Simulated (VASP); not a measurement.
Set up this calculation in VASP 6.6.1, as the native input.

| Quantity | Value |
| --- | --- |
| Task | single point |
| Functional | PBE |
| Potentials or basis | VASP PAW PBE potentials, release 64 (Si, S) |
| Cutoff | 520 eV |
| k mesh | 15 × 15 × 8 |
| Occupations | fermi-dirac, width 0.03 eV |
| Spin | no spin polarisation |
| Dipole correction | no |
| Further INCAR settings | ALGO = Normal; EDIFF = 1e-07; NBANDS = 15 |

The structure of SiS2 (CdI2 type) lies in POSCAR:

```
SiS2
1.0
    3.3009958262      0.0000000000      0.0000000000
   -1.6504979131      2.8587462432      0.0000000000
    0.0000000000      0.0000000000      7.0122013097
Si S
1 2
Direct
    0.0000000000      0.0000000000      0.0000000000
    0.3333333333      0.6666666667      0.1887564540
    0.6666666667      0.3333333333      0.8112435460
```

These files were run (other wordings do the same):

INCAR

```
PREC = Accurate ; ENCUT = 520
EDIFF = 1E-7 ; ISMEAR = -1
SIGMA = 0.03 ; LREAL = F
LASPH = T ; NELM = 100
ALGO = Normal ; ISIF = 2
LWAVE = F ; LCHARG = T
GGA = PE ; LELF = T
LVHAR = T ; NBANDS = 15
```

KPOINTS

```
regular mesh
0
Gamma
  15 15 8
```

Potentials or basis: VASP PAW PBE potentials, release 64 (Si, S).

Run with:

```sh
$ cat potpaw_PBE.64/Si/POTCAR potpaw_PBE.64/S/POTCAR > POTCAR
$ mpirun -np 1 vasp_std > vasp.out
```

Results of the run:

The pressure is -0.2 GPa and the largest force is 0.020 eV/Å. The band gap on the k mesh is 1.41 eV, indirect (least direct gap 2.00 eV).

Caveat: this functional lacks dispersion, which binds the layers, so the pressure and a relaxed spacing across them are unreliable.

Wall time 2.1 min on 1 thread of AMD EPYC 9R45 96-Core Processor (Zen 5), on a shared host, peak memory 0.27 GiB.
